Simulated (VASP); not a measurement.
**HfSi (zincblende type): single point with PBE**

Crystal: HfSi (zincblende type).

```
Hf Si
1.0
     0.00000    3.02890    3.02890
     3.02890    0.00000    3.02890
     3.02890    3.02890    0.00000
Hf Si
1 1
Cartesian
  0.0000 0.0000 0.0000
  1.5144 1.5144 1.5144
```

| Quantity | Value |
| --- | --- |
| Program | VASP 6.6.1 |
| Task | single point |
| Functional | PBE |
| Potentials or basis | VASP PAW PBE potentials, release 64 (Hf_pv, Si) |
| Cutoff | 520 eV |
| k mesh | 12 × 12 × 12 |
| Occupations | fermi-dirac, width 0.05 eV |
| Spin | no spin polarisation |

- Pressure: -0.1 GPa
- Band gap on the k mesh: 0.10 eV

Levels at points of the mesh, in eV from the valence-band top:
| k point | band 3 | band 4 | band 5 | band 6 | band 7 | band 8 | band 9 | band 10 | band 11 | band 12 |
| --- | --- | --- | --- | --- | --- | --- | --- | --- | --- | --- |
| (0.00, 0.00, 0.00) | -30.93 | -8.11 | -1.23 | -1.23 | -1.23 | 1.70 | 1.70 | 4.05 | 6.83 | 6.83 |
| (0.50, 0.00, 0.00) | -30.94 | -6.68 | -2.73 | -0.89 | -0.89 | 1.86 | 2.18 | 2.18 | 4.54 | 4.54 |
| (0.50, 0.50, 0.00) | -30.95 | -6.10 | -3.12 | 0.00 | 0.00 | 0.10 | 1.49 | 2.77 | 2.99 | 2.99 |

Run time: 96 s on 1 thread of Intel Xeon 8259CL, on a shared host, peak memory 0.21 GiB.

Caveat: spin-orbit coupling is left out, which moves the levels of the heavy elements. A k mesh can miss the band edges.
